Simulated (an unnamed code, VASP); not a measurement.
# SnO2 in VASP and in the unnamed code

File POSCAR:

```
SnO2
1.0
    4.8173805482      0.0080356670      0.0490761632
    0.0081675438      4.8329905378     -0.0505454909
    0.0332186103     -0.0336607460      3.5605882469
Sn O
2 4
Direct
    0.5556406827      0.4823086582      0.5781134869
    0.0384873829      0.0265157360      0.0766620790
    0.3177924012      0.2146882513      0.0040708201
    0.7156511613      0.2484850937      0.4504305638
    0.2002382425      0.8669922930      0.3643143317
    0.6721901294      0.6610099679      0.0264087185
```

Contents of INCAR.step1:

```
PREC = Accurate ; ENCUT = 520
ISMEAR = 0 ; SIGMA = 0.05
LREAL = F ; LASPH = T
NELM = 80 ; NBANDS = 35
GGA = PE ; ALGO = Normal
EDIFF = 1E-4 ; LWAVE = T
LCHARG = F
```

The input INCAR.step2:

```
PREC = Accurate ; ENCUT = 520
EDIFF = 1E-6 ; ISMEAR = 0
SIGMA = 0.05 ; LREAL = F
LASPH = T ; NELM = 80
ALGO = Normal ; ISIF = 2
LWAVE = F ; LCHARG = F
METAGGA = R2SCAN ; LMIXTAU = T
NBANDS = 35 ; ISTART = 1
```

The input KPOINTS:

```
Automatic mesh
0
Gamma
  6 6 8
```

Input for the unnamed code:

```yaml
crystal:
  lattice:
    - [4.8173805482, 0.008035667, 0.0490761632]
    - [0.0081675438, 4.8329905378, -0.0505454909]
    - [0.0332186103, -0.033660746, 3.5605882469]
  atoms:
    - { symbol: Sn, position: [0.5556406827, 0.4823086582, 0.5781134869] }
    - { symbol: Sn, position: [0.0384873829, 0.026515736, 0.076662079] }
    - { symbol: O, position: [0.3177924012, 0.2146882513, 0.0040708201] }
    - { symbol: O, position: [0.7156511613, 0.2484850937, 0.4504305638] }
    - { symbol: O, position: [0.2002382425, 0.866992293, 0.3643143317] }
    - { symbol: O, position: [0.6721901294, 0.6610099679, 0.0264087185] }
basis:
  ecutwfc: 500
kpoints:
  mp_grid: { grid: [6, 6, 8] }
hamiltonian:
  xc: r2scan
scf:
  occupations: { method: gaussian, width: 0.05 }
output:
  forces: true
  stress: true
  eigenvalues: true
```

Change from the starting cell: all atoms moved at random (sigma 0.3 Å a component), cell strained at random (sigma 0.03).

Alike in both runs: task single point; functional r2SCAN; k mesh 6 × 6 × 8; occupations gaussian, width 0.05 eV; no spin polarisation.

```csv
,VASP,unnamed code
version,VASP 6.6.1,unnamed code
potentials or method,"VASP PAW PBE potentials, release 64 (Sn_d, O)","scalar-relativistic, plane waves, PAW"
plane-wave cutoff (eV),520,500
valence electrons in the cell,52,52
```

```tsv
	VASP	unnamed code	unnamed code less VASP
gap on the k mesh at the Fermi level (eV)	0.73	0.75	+0.021
least direct gap on the mesh (eV)	0.85	0.90	+0.054
pressure (GPa)	70.1	81.3	+11.27
traceless stress, the component that is largest in VASP (GPa)	-42.56	-53.54	-10.973
rms of the force components (eV/Å)	16.642	19.293	+2.6512
```

VASP's potentials were made for PBE, not for r2SCAN. Atom by atom the forces differ by 2.781 eV/Å (rms over components). The pressures are high and differ by over a tenth, so treat them with care. With one functional, cell and mesh, what is left measures potentials, basis and numerics.

Noted on VASP's run: the cell as given lies far from equilibrium.

How long it took:

- unnamed code: 41 s of wall time on 2 threads of an Arm Neoverse V2, started by `dft run input.yaml --threads 2 --pin off --max-ram 5120MiB --backend cpu --events-out ev --progress --plain --runs-dir out`.

Each run was timed once on a shared host, so it is rough. A time includes anything else that the run computed. The unnamed code was a development build.
